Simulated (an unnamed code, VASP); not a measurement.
**Two plane-wave programs on GaSb3**

INCAR

```
PREC = Accurate
ENCUT = 520
EDIFF = 1E-6
ISMEAR = 0
SIGMA = 0.15
LREAL = False
LASPH = True
NELM = 100
ALGO = Normal
ISIF = 2
LWAVE = False
LCHARG = False
GGA = PE
IVDW = 12
NBANDS = 22
```

KPOINTS

```
Automatic mesh
0
Gamma
  10 10 10
```

File POSCAR:

```
GaSb3
1.0
    0.0000000000      3.5507228150      3.6481278280
    3.5507228150      0.0000000000      3.6481278280
    3.5507228150      3.5507228150      0.0000000000
Ga Sb
1 3
Direct
    0.0000000000      0.0000000000      0.0000000000
    0.2500000000      0.2500000000      0.2500000000
    0.7500000000      0.7500000000      0.7500000000
    0.5000000000      0.5000000000      0.5000000000
```

Input for the unnamed code:

```yaml
crystal:
  lattice:
    - [0.0, 3.550722815, 3.648127828]
    - [3.550722815, 0.0, 3.648127828]
    - [3.550722815, 3.550722815, 0.0]
  atoms:
    - { symbol: Ga, position: [0.0, 0.0, 0.0] }
    - { symbol: Sb, position: [0.25, 0.25, 0.25] }
    - { symbol: Sb, position: [0.75, 0.75, 0.75] }
    - { symbol: Sb, position: [0.5, 0.5, 0.5] }
basis:
  ecutwfc: 420
kpoints:
  mp_grid: { grid: [10, 10, 10] }
hamiltonian:
  xc: pbe
  pseudopotentials: { kind: paw, paw: { folder: soft_1 } }
  dispersion: d3bj
scf:
  occupations: { method: gaussian, width: 0.15 }
output:
  forces: true
  stress: true
  eigenvalues: true
```

Change from the starting cell: mode 4 frozen in at +0.000 Å, equal normal strain along x and y -0.0267.

Alike in both runs: task single point; functional PBE; dispersion D3(BJ); k mesh 10 × 10 × 10; occupations gaussian, width 0.15 eV; no spin polarisation.

|  | VASP | unnamed code |
| --- | --- | --- |
| version | VASP 6.6.1 | unnamed code |
| potentials or method | VASP PAW PBE potentials, release 64 (Ga_d, Sb) | scalar-relativistic, plane waves, PAW |
| plane-wave cutoff (eV) | 520 | 420 |
| valence electrons in the cell | 28 | 58 |

VASP gave:

```
gap on the k mesh at the Fermi level (eV)                     : none
pressure (GPa)                                                : 3.8
traceless stress, the component that is largest in VASP (GPa) : -1.07
```

Problem. Which values does the unnamed code return?

Solution. gap on the k mesh at the Fermi level (eV): none; pressure (GPa): 3.9; traceless stress, the component that is largest in VASP (GPa): -1.07.

A gap of «none» marks a metal or a gap that the smearing closes. VASP's potentials hold 28 valence electrons a cell and the unnamed code's 58, so a difference there can come from the potentials and not from the codes.

Spin-orbit coupling is off throughout.

Time and hardware:

|  | unnamed code | VASP |
| --- | --- | --- |
| wall time | 18 s | not given |
| run on | 2 threads | 1 core |
| processor | Arm Neoverse N1 | Intel Xeon 6975P-C (Granite Rapids) |
| launch command | `dft run input.yaml --threads 2 --pin off --max-ram 4096MiB --backend cpu --events-out ev --progress --plain --runs-dir out` | `mpirun -np 1 vasp_std > vasp.out` |

Each run was timed once on a host shared with other jobs, which can slow it. A time includes anything else that the run computed. The unnamed code was a development build. These times show the scale of the cost.
